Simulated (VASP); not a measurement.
**YSb: single point with HSE06**

YSb:

```
Y Sb
1.0
     0.00000    3.50294    3.40490
     3.50294    0.00000    3.40490
     3.50294    3.50294    0.00000
Y Sb
1 1
Direct
  0.00000 0.00000 0.00000
  0.25000 0.25000 0.25000
```

This cell differs from its parent crystal: epitaxial xy strain +1.0%.

| Quantity | Value |
| --- | --- |
| Program | VASP 6.6.1 |
| Task | single point |
| Functional | HSE06 |
| Potentials or basis | VASP PAW PBE potentials, release 64 (Y_sv, Sb) |
| Cutoff | 400 eV |
| k mesh | 4 × 4 × 4 |
| Occupations | gaussian, width 0.01 eV |
| Spin | no spin polarisation |
| Dipole correction | no |
| Grid for exact exchange (PRECFOCK) | Normal |
| Further INCAR settings | ALGO = Normal; EDIFF = 1e-06; NBANDS = 15 |
| Share of exact exchange | 0.25 |
| Screening parameter | 0.2079 1/Å |

```
Pressure               : -0.4 GPa
Band gap on the k mesh : 2.06 eV
```

Stress tensor (GPa, compression positive):
```
-0.47  0.00  0.00
 0.00 -0.47  0.00
 0.00  0.00 -0.32
```

Levels at points of the mesh, in eV from the valence-band top:
```
           k point  band 4  band 5  band 6  band 7  band 8  band 9  band 10  band 11  band 12  band 13
(0.00, 0.00, 0.00)  -24.05   -8.70   -0.56   -0.56   -0.52    3.49     3.62     3.78     7.04     7.04
(0.50, 0.00, 0.00)  -24.06   -8.07   -1.88   -0.35   -0.24    3.59     3.91     3.93     5.19     5.20
(0.50, 0.50, 0.00)  -24.07   -7.84   -1.96   -0.13   -0.13    2.12     3.43     4.41     4.45     4.45
(0.50, 0.00, 0.50)  -24.07   -7.86   -2.04   -0.05    0.00    2.06     3.42     4.42     4.42     4.44
```

It took 14 min on 1 thread of Intel Xeon 8481C, on a shared host, peak memory 0.3 GiB.

Caveat: the cell differs from its parent crystal (epitaxial xy strain +1.0%); the structure was generated, so it needn't be the stable form of YSb; the PAW data sets were made with another functional, which shifts forces and pressure a little; spin-orbit coupling is left out, which moves the levels of the heavy elements. A k mesh can miss the band edges.
